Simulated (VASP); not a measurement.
Write the native input for VASP 6.6.1 that does the following.

```yaml
Task: electric field gradients
Functional: LDA
Potentials_or_basis: VASP PAW LDA potentials, release 64 (P)
Cutoff: 400 eV
k_mesh: 16 × 16 × 16
Occupations: fermi-dirac, width 0.03 eV
Spin: no spin polarisation
Dipole_correction: no
Further_INCAR_settings: ALGO = Normal; EDIFF = 1e-08; NBANDS = 8
```

The structure of P lies in POSCAR:

```
P
1.0
   -1.5275947217      1.5275947217      1.5275947217
    1.5275947217     -1.5275947217      1.5275947217
    1.5275947217      1.5275947217     -1.5275947217
P
1
Direct
    0.0000000000      0.0000000000      0.0000000000
```

This isn't the form of P at room conditions, which is orthorhombic.

These files were run (other wordings do the same):

INCAR

```
SYSTEM = P
PREC     = Accurate       ! precision mode
ENCUT    = 400            ! plane-wave cutoff, eV
EDIFF    = 1E-8           ! SCF threshold, eV
ISMEAR   = -1             ! smearing method
SIGMA    = 0.03           ! smearing width, eV
LREAL    = .FALSE.        ! projectors in reciprocal space
LASPH    = .TRUE.         ! aspherical terms in the spheres
NELM     = 120            ! most SCF steps
ALGO     = Normal         ! electronic algorithm
ISIF     = 2              ! what is computed and relaxed
LWAVE    = .FALSE.        ! write WAVECAR
LCHARG   = .FALSE.        ! write CHGCAR
LEFG     = .TRUE.       
NBANDS   = 8              ! bands
GGA_COMPAT= .FALSE.
```

KPOINTS

```
regular mesh
0
G
  16 16 16
  0 0 0
```

Potentials or basis: VASP PAW LDA potentials, release 64 (P).

Launch:

```bash
$ cat potpaw_LDA.64/P/POTCAR > POTCAR
$ mpirun -np 1 vasp_std > vasp.out
```

It gave:

```yaml
Pressure: -4.8 GPa
Band_gap_on_the_k_mesh: zero (an odd number of electrons rules out a gap without spin polarisation)
Largest_electric_field_gradient_by_atom: under 0.05 V/Å² on every atom
```

Caveat: the cell stands under tension; an odd number of electrons without spin polarisation forces a metal; a magnetic or distorted state may lie lower.

Wall time 8.1 s on 1 thread of Intel Xeon 8481C, with other jobs on the host, peak memory 0.11 GiB.
